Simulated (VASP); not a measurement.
# SnO2 in VASP: single point with PBEsol

Aim: the single point of SnO2 with PBEsol.

All numbers are computed with VASP 6.6.1; they aren't measurements. Logs are shortened: lines on timing, memory, paths and dates and some standing lists are left out, and cuts for length are marked.

### Step 1. The cell of the first run

The typed cell holds 6 atoms: a = 4.768 Å, b = 4.769 Å, c = 3.211 Å, α = 90.00°, β = 90.00°, γ = 90.00°.

### Step 2. Single point, PBEsol

Contents of INCAR:

```
SYSTEM = SnO2
PREC = Accurate
ENCUT = 600
EDIFF = 1E-6
ISMEAR = 0
SIGMA = 0.02
LREAL = .False.
LASPH = .True.
NELM = 120
ALGO = Normal
ISIF = 2
LWAVE = .False.
LCHARG = .False.
GGA = PS
NBANDS = 35
GGA_COMPAT = .False.
```

Contents of KPOINTS:

```
regular mesh
0
Gamma
  4 4 4
  0 0 0
```

Contents of POSCAR:

```
SnO2
1.0
    4.7682881094      0.0000000000      0.0000000000
    0.0000000000      4.7689210733      0.0000000000
    0.0000000000      0.0000000000      3.2113929766
Sn O
2 4
Direct
    0.5000000000      0.5000000000      0.5000000000
    0.0000000000      0.0000000000      0.0000000000
    0.3062531012      0.3063391414      0.0000000000
    0.8062531012      0.1936608586      0.5000000000
    0.1937468988      0.8063391414      0.5000000000
    0.6937468988      0.6936608586      0.0000000000
```

Potentials or basis: VASP PAW PBE potentials, release 64 (Sn_d, O).

Started as:

```
$ cat potpaw_PBE.64/Sn_d/POTCAR potpaw_PBE.64/O/POTCAR > POTCAR
$ mpirun -np 1 vasp_std > vasp.out
```

OUTCAR:

```text
SYSTEM = SnO2
   PREC = Accurate
   ENCUT = 600
   EDIFF = 1E-6
   ISMEAR = 0
   LREAL = .False.
   LASPH = .True.
   NELM = 120
   ISIF = 2
   GGA = PS

 ion  position               nearest neighbor table
   1  0.500  0.500  0.500-   4 2.07   5 2.07   3 2.07   6 2.07   3 2.07   6 2.07   2 3.73   2 3.73
                             2 3.73   2 3.73   2 3.73   2 3.73   2 3.73   2 3.73
   2  0.000  0.000  0.000-   3 2.07   6 2.07   5 2.07   4 2.07   4 2.07   5 2.07   1 3.73   1 3.73
                             1 3.73   1 3.73   1 3.73   1 3.73   1 3.73   1 3.73
   3  0.306  0.306  0.000-   2 2.07   1 2.07   1 2.07
   4  0.806  0.194  0.500-   1 2.07   2 2.07   2 2.07
   5  0.194  0.806  0.500-   1 2.07   2 2.07   2 2.07
   6  0.694  0.694  0.000-   2 2.07   1 2.07   1 2.07

  LATTYP: Found a simple orthorhombic cell.
 ALAT       =     3.2113929766
 B/A-ratio  =     1.4848036799
 C/A-ratio  =     1.4850007794

  Lattice vectors:

 A1 = (   0.0000000000,   0.0000000000,   3.2113929766)
 A2 = (   4.7682881094,   0.0000000000,   0.0000000000)
 A3 = (   0.0000000000,   4.7689210733,   0.0000000000)

Analysis of symmetry for initial positions (statically):
=====================================================================
 Subroutine PRICEL returns:
 Original cell was already a primitive cell.

 Routine SETGRP: Setting up the symmetry group for a
 simple orthorhombic supercell.

 Subroutine GETGRP returns: Found  8 space group operations
 (whereof  4 operations were pure point group operations)
 out of a pool of  8 trial point group operations.

The static configuration has the point symmetry C_2h.
 The point group associated with its full space group is D_2h.

Analysis of symmetry for dynamics (positions and initial velocities):
=====================================================================
 Subroutine PRICEL returns:
 Original cell was already a primitive cell.

 Routine SETGRP: Setting up the symmetry group for a
 simple orthorhombic supercell.

 Subroutine GETGRP returns: Found  8 space group operations
 (whereof  4 operations were pure point group operations)
 out of a pool of  8 trial point group operations.

The dynamic configuration has the point symmetry C_2h.
 The point group associated with its full space group is D_2h.

 Subroutine INISYM returns: Found  8 space group operations
 (whereof  4 operations are pure point group operations),
 and found     1 'primitive' translations

----------------------------------------------------------------------------------------

                                     Primitive cell

  volume of cell :      73.0258

  direct lattice vectors                    reciprocal lattice vectors
     4.768288109  0.000000000  0.000000000     0.209718871  0.000000000  0.000000000
     0.000000000  4.768921073  0.000000000     0.000000000  0.209691036  0.000000000
     0.000000000  0.000000000  3.211392977     0.000000000  0.000000000  0.311391352

  length of vectors
     4.768288109  4.768921073  3.211392977     0.209718871  0.209691036  0.311391352

  position of ions in fractional coordinates (direct lattice)
     0.500000000  0.500000000  0.500000000
     0.000000000  0.000000000  0.000000000
     0.306253101  0.306339141  0.000000000
     0.806253101  0.193660859  0.500000000
     0.193746899  0.806339141  0.500000000
     0.693746899  0.693660859  0.000000000

  ion indices of the primitive-cell ions
   primitive index   ion index
                 1           1
                 2           2
                 3           3
                 4           4
                 5           5
                 6           6

----------------------------------------------------------------------------------------

 KPOINTS: regular mesh

Automatic generation of k-mesh.
 Grid dimensions read from file:
 generate k-points for:    4    4    4

 Generating k-lattice:

  Cartesian coordinates                     Fractional coordinates (reciprocal lattice)
     0.052429718  0.000000000  0.000000000     0.250000000  0.000000000  0.000000000
     0.000000000  0.052422759  0.000000000     0.000000000  0.250000000  0.000000000
     0.000000000  0.000000000  0.077847838     0.000000000  0.000000000  0.250000000

  Length of vectors
     0.052429718  0.052422759  0.077847838

  Shift w.r.t. Gamma in fractional coordinates (k-lattice)
     0.000000000  0.000000000  0.000000000

 Subroutine IBZKPT returns following result:
 ===========================================

 Found     27 irreducible k-points:

 Following reciprocal coordinates:
            Coordinates               Weight
  0.000000  0.000000  0.000000      1.000000
  0.250000  0.000000  0.000000      2.000000
  0.500000  0.000000  0.000000      1.000000
  0.000000  0.250000  0.000000      2.000000
  0.250000  0.250000  0.000000      4.000000
  0.500000  0.250000  0.000000      2.000000
[... 16 lines left out ...]
  0.250000  0.250000  0.500000      4.000000
  0.500000  0.250000  0.500000      2.000000
 [... further k-points ...]
   k-points           NKPTS =     27   k-points in BZ     NKDIM =     27   number of bands    NBANDS=     35
   number of dos      NEDOS =    301   number of ions     NIONS =      6
   total plane-waves  NPLWV =  44800
   dimension x,y,z NGX =    40 NGY =   40 NGZ =   28
   dimension x,y,z NGXF=    80 NGYF=   80 NGZF=   56
   ions per type =               2   4
   NGX,Y,Z   is equivalent  to a cutoff of  13.95, 13.94, 14.49 a.u.
   NGXF,Y,Z  is equivalent  to a cutoff of  27.89, 27.89, 28.99 a.u.
 SYSTEM =  SnO2
   PREC   = accura    normal or accurate (medium, high low for compatibility)
   ISTART =      0    job   : 0-new  1-cont  2-samecut
   ICHARG =      2    charge: 1-file 2-atom 10-const
   ISPIN  =      1    spin polarized calculation?
   LNONCOLLINEAR =      F non collinear calculations
   LSORBIT =      F    spin-orbit coupling
   LASPH  =      T    aspherical Exc in radial PAW
   ENCUT  =  600.0 eV  44.10 Ry    6.64 a.u.   9.52  9.52  6.41*2*pi/ulx,y,z
   NELM   =    120;   NELMIN=  2; NELMDL= -5     # of ELM steps
   EDIFF  = 0.1E-05   stopping-criterion for ELM
   LREAL  =      F    real-space projection
[... 7 lines left out ...]
   TEBEG  =    0.0;   TEEND  =   0.0 temperature during run
   PSTRESS=    0.0 pullay stress
   NELECT =      52.0000    total number of electrons
   NUPDOWN=      -1.0000    fix difference up-down
   EMIN   =  10.00;   EMAX   =-10.00  energy-range for DOS
   EFERMI =   0.00;   METHOD = LEGACY
   ISMEAR =     0;   SIGMA  =   0.02  broadening in eV -4-tet -1-fermi 0-gaus
   EFERMI_NEDOS =   21; number of points for ismear=-14 and -15
   IALGO  =     38    algorithm
   IMIX   =      4    mixing-type and parameters
     AMIX     =   0.40;   BMIX     =  1.00
     AMIX_MAG =   1.60;   BMIX_MAG =  1.00
  volume/ion in A,a.u.               =      12.17        82.13
  Fermi-wavevector in a.u.,A,eV,Ry     =   1.461899  2.762588 29.077658  2.137148
  Thomas-Fermi vector in A             =   2.578176
   LORBIT       =      0    0 simple, 1 ext, 2 COOP (PROOUT), +10 PAW based schemes
   GGA     = PS    functional components
   LHFCALC =     F    Hartree Fock is set to
   AEXX    =    0.0000 exact exchange contribution
   IVDW    =     0    specifies the selected vdW correction
   LEPSILON=     F    determine dielectric tensor
   LRPA    =     F    only Hartree local field effects (RPA)
 non-spin polarized calculation
 Gauss-broadening in eV      SIGMA  =   0.02
  energy-cutoff  :      600.00
  volume of cell :       73.03
 maximum number of plane-waves:      2453
 NGX is ok and might be reduce to    40

 number of electron      52.0000006 magnetization

 Free energy of the ion-electron system (eV)
  ---------------------------------------------------
  ext. energy  EPLUGINS =         0.00000000
  ---------------------------------------------------
  free energy    TOTEN  =       -39.66793774 eV

  energy without entropy =      -39.66793774  energy(sigma->0) =      -39.66793774

 E-fermi :   5.9297     XC(G=0): -11.4272

 val. band max:        5.7822962732   @ k =   0.0000   0.0000   0.0000
 cond. band min:       6.6991495184   @ k =   0.0000   0.0000   0.0000
 fundamental gap:      0.9168532452
 Fermi energy:         5.9296608855

 k-point     1 :       0.0000    0.0000    0.0000
  band No.  band energies     occupation
      1     -15.2253      2.00000
      2     -14.4761      2.00000
      3     -14.2322      2.00000
      4     -14.2065      2.00000
      5     -14.2065      2.00000
      6     -14.1376      2.00000
[... 27 lines left out ...]
     34      17.5492      0.00000
     35      18.0936      0.00000

 k-point     2 :       0.2500    0.0000    0.0000
  band No.  band energies     occupation
      1     -15.1333      2.00000
      2     -14.5869      2.00000
      3     -14.2316      2.00000
      4     -14.2030      2.00000
      5     -14.2028      2.00000
      6     -14.1969      2.00000
[... 27 lines left out ...]
     34      17.6256      0.00000
     35      18.0385      0.00000

 k-point     3 :       0.5000    0.0000    0.0000
  band No.  band energies     occupation
      1     -14.8815      2.00000
      2     -14.8815      2.00000
      3     -14.2277      2.00000
      4     -14.2277      2.00000
      5     -14.1990      2.00000
      6     -14.1990      2.00000
[... 27 lines left out ...]
     34      17.9448      0.00000
     35      17.9872      0.00000
[... 723 lines left out ...]
 k-point    23 :       0.2500    0.2500    0.5000
  band No.  band energies     occupation
      1     -15.1495      2.00000
      2     -14.9734      2.00000
      3     -14.5204      2.00000
      4     -14.2193      2.00000
      5     -14.0822      2.00000
      6     -14.0790      2.00000
[... 27 lines left out ...]
     34      17.5261      0.00000
     35      18.0186      0.00000

 k-point    24 :       0.5000    0.2500    0.5000
  band No.  band energies     occupation
      1     -15.0808      2.00000
      2     -15.0808      2.00000
      3     -14.3619      2.00000
      4     -14.3619      2.00000
      5     -14.0796      2.00000
      6     -14.0796      2.00000
[... 27 lines left out ...]
     34      17.0054      0.00000
     35      18.2885      0.00000

 [... further k-points ...]

------------------------ aborting loop because EDIFF is reached ----------------------------------------

  FORCE on cell =-STRESS in cart. coord.  units (eV):
  Direction    XX          YY          ZZ          XY          YZ          ZX
  --------------------------------------------------------------------------------------
  -------------------------------------------------------------------------------------
  Total        0.1550376      0.1518049      0.3874239      0.0000000      0.0000000      0.0000000
  in kB        3.4015093      3.3305828      8.5000389      0.0000000      0.0000000      0.0000000
  external PRESSURE =       5.0773770 kB  Pullay stress =       0.0000000 kB

 VOLUME and BASIS-vectors are now :
 -----------------------------------------------------------------------------
  energy-cutoff  :      600.00
  volume of cell :       73.03
      direct lattice vectors                 reciprocal lattice vectors
     4.768288109  0.000000000  0.000000000     0.209718871  0.000000000  0.000000000
     0.000000000  4.768921073  0.000000000     0.000000000  0.209691036  0.000000000
     0.000000000  0.000000000  3.211392977     0.000000000  0.000000000  0.311391352

 POSITION                                       TOTAL-FORCE (eV/Angst)
 -----------------------------------------------------------------------------------
      2.38414      2.38446      1.60570         0.000000      0.000000      0.000000
      0.00000      0.00000      0.00000         0.000000      0.000000      0.000000
      1.46030      1.46091      0.00000        -0.014895     -0.015012     -0.000000
      3.84445      0.92355      1.60570        -0.014895      0.015012     -0.000000
      0.92384      3.84537      1.60570         0.014895     -0.015012      0.000000
      3.30799      3.30801      0.00000         0.014895      0.015012      0.000000
 -----------------------------------------------------------------------------------
    total drift:                                0.000000     -0.000000     -0.000000

  FREE ENERGIE OF THE ION-ELECTRON SYSTEM (eV)
  ---------------------------------------------------
  free  energy   TOTEN  =       -39.6679377383 eV

  energy  without entropy=      -39.6679377383  energy(sigma->0) =      -39.66793774
```

Wall time 57 s (1 thread of AMD EPYC 7R13 (Zen 3), shared host); peak memory 0.2 GiB.

Results:

```
Free energy            : -39.6679 eV
Pressure               : 0.5 GPa
Largest force          : 0.021 eV/Å
Band gap on the k mesh : 0.92 eV
```

Forces on the atoms (eV/Å):
```
Sn   0.000  0.000  0.000
Sn   0.000  0.000  0.000
O   -0.015 -0.015  0.000
O   -0.015  0.015  0.000
O    0.015 -0.015  0.000
O    0.015  0.015  0.000
```

Stress tensor (GPa, compression positive):
```
0.34 0.00 0.00
0.00 0.33 0.00
0.00 0.00 0.85
```

Levels at points of the mesh, in eV from the valence-band top:
```tsv
k point	band 24	band 25	band 26	band 27	band 28	band 29
(0.00, 0.00, 0.00)	-0.78	-0.78	0.00	0.92	5.85	6.03
(0.50, 0.00, 0.00)	-1.22	-0.63	-0.63	4.13	4.13	6.80
(0.00, 0.50, 0.00)	-1.22	-0.63	-0.63	4.13	4.13	6.80
(0.50, 0.50, 0.00)	-1.35	-0.89	-0.89	4.53	4.53	7.23
(0.00, 0.00, 0.50)	-1.65	-1.25	-1.25	5.87	5.87	9.43
(0.50, 0.00, 0.50)	-1.09	-0.73	-0.73	6.15	6.15	7.73
(0.00, 0.50, 0.50)	-1.09	-0.73	-0.73	6.15	6.15	7.73
(0.50, 0.50, 0.50)	-0.96	-0.82	-0.82	4.55	4.55	8.61
```

Caveat: the k points lie up to 0.49 Å⁻¹ apart; the PAW data sets were made with another functional, which shifts forces and pressure a little; spin-orbit coupling is left out, which moves the levels of the heavy elements.
